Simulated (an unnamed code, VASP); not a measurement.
# One calculation of LaVSe2O, two programs

The input INCAR:

```
PREC = Accurate ; ENCUT = 600
EDIFF = 1E-6 ; ISMEAR = 0
SIGMA = 0.05 ; LREAL = False
LASPH = True ; NELM = 200
ALGO = Normal ; ISIF = 2
LWAVE = False ; LCHARG = False
ISPIN = 2 ; MAGMOM = 0 0 2 2 0 0 0 0 0 0
LORBIT = 11 ; LMAXMIX = 6
LDAU = True ; LDAUTYPE = 2
LDAUL = -1 2 -1 -1 ; LDAUU = 0 5 0 0
LDAUJ = 0 0 0 0 ; LDAUPRINT = 1
GGA = PS ; NBANDS = 57
GGA_COMPAT = False ; KPAR = 4
```

The input KPOINTS:

```
regular mesh
0
Gamma
  5 5 3
```

Contents of POSCAR:

```
LaVSe2O
1.0
    5.8559504600     -1.9428501500      0.0000000000
    5.8559504600      1.9428501500      0.0000000000
   -0.0282300000      0.0000000000      8.4362506600
La V Se O
2 2 4 2
Direct
    0.2303200000      0.2303200000      0.1979300000
    0.7696800000      0.7696800000      0.8020700000
    0.5000000000      0.5000000000      0.0000000000
    0.0000000000      0.0000000000      0.5000000000
    0.9530700000      0.9530700000      0.1994400000
    0.0469300000      0.0469300000      0.8005600000
    0.6406800000      0.6406800000      0.4648300000
    0.3593200000      0.3593200000      0.5351700000
    0.6629000000      0.6629000000      0.0582000000
    0.3371000000      0.3371000000      0.9418000000
```

Input for the unnamed code:

```yaml
crystal:
  lattice:
    - [5.85595046, -1.94285015, 0.0]
    - [5.85595046, 1.94285015, 0.0]
    - [-0.02823, 0.0, 8.43625066]
  atoms:
    - { symbol: La, position: [0.23032, 0.23032, 0.19793] }
    - { symbol: La, position: [0.76968, 0.76968, 0.80207] }
    - { symbol: V, position: [0.5, 0.5, 0.0], spin: 2.0 }
    - { symbol: V, position: [0.0, 0.0, 0.5], spin: 2.0 }
    - { symbol: Se, position: [0.95307, 0.95307, 0.19944] }
    - { symbol: Se, position: [0.04693, 0.04693, 0.80056] }
    - { symbol: Se, position: [0.64068, 0.64068, 0.46483] }
    - { symbol: Se, position: [0.35932, 0.35932, 0.53517] }
    - { symbol: O, position: [0.6629, 0.6629, 0.0582] }
    - { symbol: O, position: [0.3371, 0.3371, 0.9418] }
basis:
  ecutwfc: 420
  ecutrho_ratio: 4
kpoints:
  mp_grid: { grid: [5, 5, 3] }
hamiltonian:
  xc: pbesol
  hubbard:
    sites: [{ site: 2, l: d, u_eff: 5.0 }, { site: 3, l: d, u_eff: 5.0 }]
scf:
  occupations: { method: gaussian, width: 0.05 }
  lower_state_search: "off"
  max_iter: 150
output:
  forces: true
  stress: true
  eigenvalues: true
  populations: true
  hubbard: { sites: [{ site: 2, l: d }, { site: 3, l: d }] }
magnetization:
  spin_polarized: true
```

Alike in both runs: task single point; functional PBEsol; k mesh 5 × 5 × 3; occupations gaussian, width 0.05 eV; collinear spin; Hubbard terms V d U = 5.0 eV.

|  | VASP | unnamed code |
| --- | --- | --- |
| version | VASP 6.6.1 | unnamed code |
| potentials or method | VASP PAW PBE potentials, release 64 (La, V_sv, Se, O) | scalar-relativistic, plane waves, PAW |
| plane-wave cutoff (eV) | 600 | 420 |
| valence electrons in the cell | 84 | 124 |

The unnamed code gave:

```
pressure (GPa)                                                : 0.6
traceless stress, the component that is largest in VASP (GPa) : -1.37
rms of the force components (eV/Å)                            : 0.249
net moment per atom (μB)                                      : 0.47
size of the moment on the site where the two differ most (μB) : 2.46
```

Question: Which values does VASP return?

Answer: Pressure (GPa): 0.5; traceless stress, the component that is largest in VASP (GPa): 0.58; rms of the force components (eV/Å): 0.190; net moment per atom (μB): 0.40; size of the moment on the site where the two differ most (μB): 2.04.

VASP's potentials were made for PBE, not for PBEsol. Site moments also hang on the region over which each program counts them. The programs project onto different local orbitals, so the same U acts differently, and such runs can settle in different states. Atom by atom the forces differ by 0.124 eV/Å (rms over components). VASP's potentials hold 84 valence electrons a cell and the unnamed code's 124, so a difference there can come from the potentials and not from the codes. The unnamed code's warnings: filled band counts differ across k points.

Spin-orbit coupling is off throughout.

How long it took:

|  | unnamed code | VASP |
| --- | --- | --- |
| wall time | 29 s | not given |
| run on | 8 threads | 4 cores (one MPI rank each) |
| processor | Arm Neoverse N1 | AMD EPYC 7R43 (Zen 3) |
| launch command | `dft run input.yaml --threads 8 --pin off --max-ram 12288MiB --backend cpu --events-out ev --progress --plain --runs-dir out` | `mpirun -np 4 vasp_std > vasp.out` |

Each run was timed once on a shared host, so it is rough. A run may also have computed things that aren't shown. The unnamed code was a development build.
